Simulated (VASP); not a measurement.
# Cr (I4/mmm) in VASP: single point with LDA

Aim: the single point of Cr with LDA.

Everything below comes from runs of VASP 6.6.1. Logs are shortened: lines on timing, memory, paths and dates and some standing lists are left out, and cuts for length are marked.

### 1 The cell of the first run

It takes space group I4/mmm (No. 139, tetragonal). Conventional cell: a = 2.213 Å, b = 2.213 Å, c = 3.978 Å, α = 90.00°, β = 90.00°, γ = 90.00°. Within 2.9 Å of Cr (site symmetry 4/mmm) lie 12 Cr at 2.21 to 2.53 Å.

### 2 Single point, LDA, collinear spin, antiferromagnetic start (9.75 Å³/atom)

Input file INCAR:

```
SYSTEM = Cr
PREC     = Accurate       ! precision mode
ENCUT    = 700            ! plane-wave cutoff, eV
EDIFF    = 1E-6           ! SCF threshold, eV
ISMEAR   = -1             ! smearing method
SIGMA    = 0.05           ! smearing width, eV
LREAL    = .False.        ! projectors in reciprocal space
LASPH    = .True.         ! aspherical terms in the spheres
NELM     = 200            ! most SCF steps
ALGO     = Normal         ! electronic algorithm
ISIF     = 2              ! what is computed and relaxed
LWAVE    = .False.        ! write WAVECAR
LCHARG   = .True.         ! write CHGCAR
ISPIN    = 2              ! spin polarisation
MAGMOM   = 1.5 -1.5       ! initial moments
LORBIT   = 11             ! projections on sites
LMAXMIX  = 4              ! l up to which the mixer works
LELF     = .True.         ! ELF
LVHAR    = .True.       
NBANDS   = 25             ! bands
GGA_COMPAT= .False.
```

Input file KPOINTS:

```
regular mesh
0
Gamma
  15 15 9
  0 0 0
```

Input file POSCAR:

```
Cr
1.0
    2.2134170027      0.0000000000      0.0000000000
    0.0000000000      2.2134170027      0.0000000000
    0.0000000000      0.0000000000      3.9783246293
Cr
2
Direct
    1.0000000000      0.0000000000      0.0000000000
    0.5000000000      0.5000000000      0.5000000000
```

Potentials or basis: VASP PAW LDA potentials, release 64 (Cr_sv).

Launch:

```
$ cat potpaw_LDA.64/Cr_sv/POTCAR > POTCAR
$ mpirun -np 1 vasp_std > vasp.out
```

OUTCAR:

```text
SYSTEM = Cr
   PREC = Accurate
   ENCUT = 700
   EDIFF = 1E-6
   ISMEAR = -1
   LREAL = .False.
   LASPH = .True.
   NELM = 200
   ISIF = 2
   ISPIN = 2
   LORBIT = 11

 ion  position               nearest neighbor table
   1  0.000  0.000  0.000-   2 2.53   2 2.53   2 2.53   2 2.53   2 2.53   2 2.53   2 2.53   2 2.53

   2  0.500  0.500  0.500-   1 2.53   1 2.53   1 2.53   1 2.53   1 2.53   1 2.53   1 2.53   1 2.53

  LATTYP: Found a simple tetragonal cell.
 ALAT       =     2.2134170027
 C/A-ratio  =     1.7973678816

  Lattice vectors:

 A1 = (   2.2134170027,   0.0000000000,   0.0000000000)
 A2 = (   0.0000000000,   2.2134170027,   0.0000000000)
 A3 = (   0.0000000000,   0.0000000000,   3.9783246293)

Analysis of symmetry for initial positions (statically):
=====================================================================
 Subroutine PRICEL returns following result:

  LATTYP: Found a body centered tetragonal cell.
 ALAT       =     2.2134170027
 C/A-ratio  =     1.7973678816

  Lattice vectors:

 A1 = (   1.1067085013,  -1.1067085013,  -1.9891623147)
 A2 = (  -1.1067085013,   1.1067085013,  -1.9891623146)
 A3 = (   1.1067085013,   1.1067085013,   1.9891623146)

   2 primitive cells build up your supercell.

 Routine SETGRP: Setting up the symmetry group for a
 simple tetragonal supercell.

 Subroutine GETGRP returns: Found 16 space group operations
 (whereof 16 operations were pure point group operations)
 out of a pool of 16 trial point group operations.

The static configuration has the point symmetry D_4h.

Analysis of symmetry for dynamics (positions and initial velocities):
=====================================================================
 Subroutine PRICEL returns following result:

  LATTYP: Found a body centered tetragonal cell.
 ALAT       =     2.2134170027
 C/A-ratio  =     1.7973678816

  Lattice vectors:

 A1 = (   1.1067085013,  -1.1067085013,  -1.9891623147)
 A2 = (  -1.1067085013,   1.1067085013,  -1.9891623146)
 A3 = (   1.1067085013,   1.1067085013,   1.9891623146)

   2 primitive cells build up your supercell.

 Routine SETGRP: Setting up the symmetry group for a
 simple tetragonal supercell.

 Subroutine GETGRP returns: Found 16 space group operations
 (whereof 16 operations were pure point group operations)
 out of a pool of 16 trial point group operations.

The dynamic configuration has the point symmetry D_4h.

Analysis of structural, dynamic, and magnetic symmetry:
=====================================================================
 Subroutine PRICEL returns following result:

  LATTYP: Found a body centered tetragonal cell.
 ALAT       =     2.2134170027
 C/A-ratio  =     1.7973678816

  Lattice vectors:

 A1 = (   1.1067085013,  -1.1067085013,  -1.9891623147)
 A2 = (  -1.1067085013,   1.1067085013,  -1.9891623146)
 A3 = (   1.1067085013,   1.1067085013,   1.9891623146)

   2 primitive cells build up your supercell.

 Routine SETGRP: Setting up the symmetry group for a
 simple tetragonal supercell.

 Subroutine GETGRP returns: Found 16 space group operations
 (whereof 16 operations were pure point group operations)
 out of a pool of 16 trial point group operations.

The overall configuration has the point symmetry D_4h.

 Subroutine INISYM returns: Found 16 space group operations
 (whereof 16 operations are pure point group operations),
 and found     2 'primitive' translations

----------------------------------------------------------------------------------------

                                     Primitive cell

  volume of cell :       9.7453

  direct lattice vectors                    reciprocal lattice vectors
     1.106708501 -1.106708501 -1.989162315     0.451790150  0.000000000 -0.251362092
    -1.106708501  1.106708501 -1.989162315    -0.000000000  0.451790150 -0.251362092
     1.106708501  1.106708501  1.989162315     0.451790150  0.451790150  0.000000000

  length of vectors
     2.531081612  2.531081612  2.531081612     0.517007970  0.517007970  0.638927758

  position of ions in fractional coordinates (direct lattice)
     0.000000000  0.000000000  0.000000000

  ion indices of the primitive-cell ions
   primitive index   ion index
                 1           1

----------------------------------------------------------------------------------------

 KPOINTS: regular mesh

Automatic generation of k-mesh.
 Grid dimensions read from file:
 generate k-points for:   15   15    9

 Generating k-lattice:

  Cartesian coordinates                     Fractional coordinates (reciprocal lattice)
     0.030119343  0.000000000  0.000000000     0.066666667  0.000000000  0.000000000
     0.000000000  0.030119343  0.000000000     0.000000000  0.066666667  0.000000000
     0.000000000  0.000000000  0.027929121     0.000000000  0.000000000  0.111111111

  Length of vectors
     0.030119343  0.030119343  0.027929121

  Shift w.r.t. Gamma in fractional coordinates (k-lattice)
     0.000000000  0.000000000  0.000000000

 Subroutine IBZKPT returns following result:
 ===========================================

 Found    180 irreducible k-points:

 Following reciprocal coordinates:
            Coordinates               Weight
  0.000000  0.000000  0.000000      1.000000
  0.066667  0.000000  0.000000      4.000000
  0.133333  0.000000  0.000000      4.000000
  0.200000  0.000000  0.000000      4.000000
  0.266667  0.000000  0.000000      4.000000
  0.333333  0.000000  0.000000      4.000000
[... 16 lines left out ...]
  0.266667  0.200000  0.000000      8.000000
  0.333333  0.200000  0.000000      8.000000
 [... further k-points ...]
   k-points           NKPTS =    180   k-points in BZ     NKDIM =    180   number of bands    NBANDS=     25
   number of dos      NEDOS =    301   number of ions     NIONS =      2
   total plane-waves  NPLWV =  14400
   dimension x,y,z NGX =    20 NGY =   20 NGZ =   36
   dimension x,y,z NGXF=    40 NGYF=   40 NGZF=   72
   ions per type =               2
   NGX,Y,Z   is equivalent  to a cutoff of  15.02, 15.02, 15.04 a.u.
   NGXF,Y,Z  is equivalent  to a cutoff of  30.04, 30.04, 30.09 a.u.
 SYSTEM =  Cr
   PREC   = accura    normal or accurate (medium, high low for compatibility)
   ISTART =      0    job   : 0-new  1-cont  2-samecut
   ICHARG =      2    charge: 1-file 2-atom 10-const
   ISPIN  =      2    spin polarized calculation?
   LNONCOLLINEAR =      F non collinear calculations
   LSORBIT =      F    spin-orbit coupling
   LASPH  =      T    aspherical Exc in radial PAW
   ENCUT  =  700.0 eV  51.45 Ry    7.17 a.u.   4.77  4.77  8.58*2*pi/ulx,y,z
   NELM   =    200;   NELMIN=  2; NELMDL= -5     # of ELM steps
   EDIFF  = 0.1E-05   stopping-criterion for ELM
   LREAL  =      F    real-space projection
   EDIFFG = 0.1E-04   stopping-criterion for IOM
   NSW    =      0    number of steps for IOM
   IBRION =     -1    ionic relax: 0-MD 1-quasi-New 2-CG
   NFREE  =      0    steps in history (QN), initial steepest desc. (CG)
   ISIF   =      2    stress and relaxation
   ISYM   =      2    0-nonsym 1-usesym 2-fastsym
   POTIM  = 0.5000    time-step for ionic-motion
   TEBEG  =    0.0;   TEEND  =   0.0 temperature during run
   PSTRESS=    0.0 pullay stress
   NELECT =      28.0000    total number of electrons
   NUPDOWN=      -1.0000    fix difference up-down
   EMIN   =  10.00;   EMAX   =-10.00  energy-range for DOS
   EFERMI =   0.00;   METHOD = LEGACY
   ISMEAR =    -1;   SIGMA  =   0.05  broadening in eV -4-tet -1-fermi 0-gaus
   EFERMI_NEDOS =   21; number of points for ismear=-14 and -15
   IALGO  =     38    algorithm
   IMIX   =      4    mixing-type and parameters
     AMIX     =   0.40;   BMIX     =  1.00
     AMIX_MAG =   1.60;   BMIX_MAG =  1.00
  volume/ion in A,a.u.               =       9.75        65.76
  Fermi-wavevector in a.u.,A,eV,Ry     =   1.847220  3.490740 46.426092  3.412221
  Thomas-Fermi vector in A             =   2.898099
   LORBIT       =     11    0 simple, 1 ext, 2 COOP (PROOUT), +10 PAW based schemes
   GGA     = CA    functional components
   LHFCALC =     F    Hartree Fock is set to
   AEXX    =    0.0000 exact exchange contribution
   IVDW    =     0    specifies the selected vdW correction
   LEPSILON=     F    determine dielectric tensor
   LRPA    =     F    only Hartree local field effects (RPA)
 spin polarized calculation
  energy-cutoff  :      700.00
  volume of cell :       19.49
 maximum number of plane-waves:       830
 NGX is ok and might be reduce to    20

 number of electron      27.9999998 magnetization      -0.0000000

 number of electron      27.9999998 magnetization       0.0000000

 Free energy of the ion-electron system (eV)
  ---------------------------------------------------
  ext. energy  EPLUGINS =         0.00000000
  ---------------------------------------------------
  free energy    TOTEN  =       -20.47721964 eV

  energy without entropy =      -20.46206354  energy(sigma->0) =      -20.46964159

 E-fermi :  16.8559     XC(G=0): -15.0735

 val. band max:       16.8514976654   @ k =   0.2000   0.0000   0.1111
 cond. band min:      16.8578697022   @ k =   0.1333   0.0667   0.2222
 fundamental gap:      0.0063720367
 Fermi energy:        16.8559285312

 spin component 1

 k-point     1 :       0.0000    0.0000    0.0000
  band No.  band energies     occupation
      1     -54.4275      1.00000
      2     -54.1372      1.00000
      3     -26.6350      1.00000
      4     -25.4038      1.00000
      5     -25.2648      1.00000
      6     -25.2648      1.00000
[... 661 lines left out ...]
     24      36.1710      0.00000
     25      37.2347      0.00000

 [... further k-points ...]

 spin component 2

 k-point     1 :       0.0000    0.0000    0.0000
  band No.  band energies     occupation
      1     -54.4275      1.00000
      2     -54.1372      1.00000
      3     -26.6350      1.00000
      4     -25.4038      1.00000
      5     -25.2648      1.00000
      6     -25.2648      1.00000
[... 661 lines left out ...]
     24      36.1710      0.00000
     25      37.2347      0.00000

 [... further k-points ...]

------------------------ aborting loop because EDIFF is reached ----------------------------------------

  FORCE on cell =-STRESS in cart. coord.  units (eV):
  Direction    XX          YY          ZZ          XY          YZ          ZX
  --------------------------------------------------------------------------------------
  -------------------------------------------------------------------------------------
  Total        5.5871541      5.5871541      5.8028139      0.0000000     -0.0000000      0.0000000
  in kB      459.2768217    459.2768217    477.0045553      0.0000000     -0.0000000      0.0000000
  external PRESSURE =     465.1860662 kB  Pullay stress =       0.0000000 kB

 VOLUME and BASIS-vectors are now :
 -----------------------------------------------------------------------------
  energy-cutoff  :      700.00
  volume of cell :       19.49
      direct lattice vectors                 reciprocal lattice vectors
     2.213417003  0.000000000  0.000000000     0.451790150  0.000000000  0.000000000
     0.000000000  2.213417003  0.000000000     0.000000000  0.451790150  0.000000000
     0.000000000  0.000000000  3.978324629     0.000000000  0.000000000  0.251362092

 POSITION                                       TOTAL-FORCE (eV/Angst)
 -----------------------------------------------------------------------------------
      0.00000      0.00000      0.00000         0.000000      0.000000     -0.000000
      1.10671      1.10671      1.98916        -0.000000     -0.000000      0.000000
 -----------------------------------------------------------------------------------
    total drift:                               -0.000000      0.000000      0.000000

  FREE ENERGIE OF THE ION-ELECTRON SYSTEM (eV)
  ---------------------------------------------------
  free  energy   TOTEN  =       -20.4772196400 eV

  energy  without entropy=      -20.4620635437  energy(sigma->0) =      -20.46964159

 total charge

# of ion       s       p       d       tot
------------------------------------------
    1        2.236   6.046   3.768  12.049
    2        2.236   6.046   3.768  12.049
--------------------------------------------------
tot          4.472  12.092   7.535  24.099

 magnetization (x)

# of ion       s       p       d       tot
------------------------------------------
    1        0.000   0.000   0.000   0.000
    2       -0.000  -0.000  -0.000  -0.000
--------------------------------------------------
tot          0.000   0.000   0.000   0.000
```

Wall time 4.8 min (1 thread of Intel Xeon Platinum 8375C at 2.90GHz (Ice Lake), shared host); peak memory 0.27 GiB.

What came out:

```yaml
Free_energy: -20.4772 eV
Pressure: 46.5 GPa
Band_gap_on_the_k_mesh: zero (filled and empty bands overlap)
Net_moment: 0.00 μB per cell
Valence_electrons_inside_the_program's_atomic_spheres: Cr 12.05
```

Caveat: the cell stands under pressure; the moments typed at the start vanished in this run.
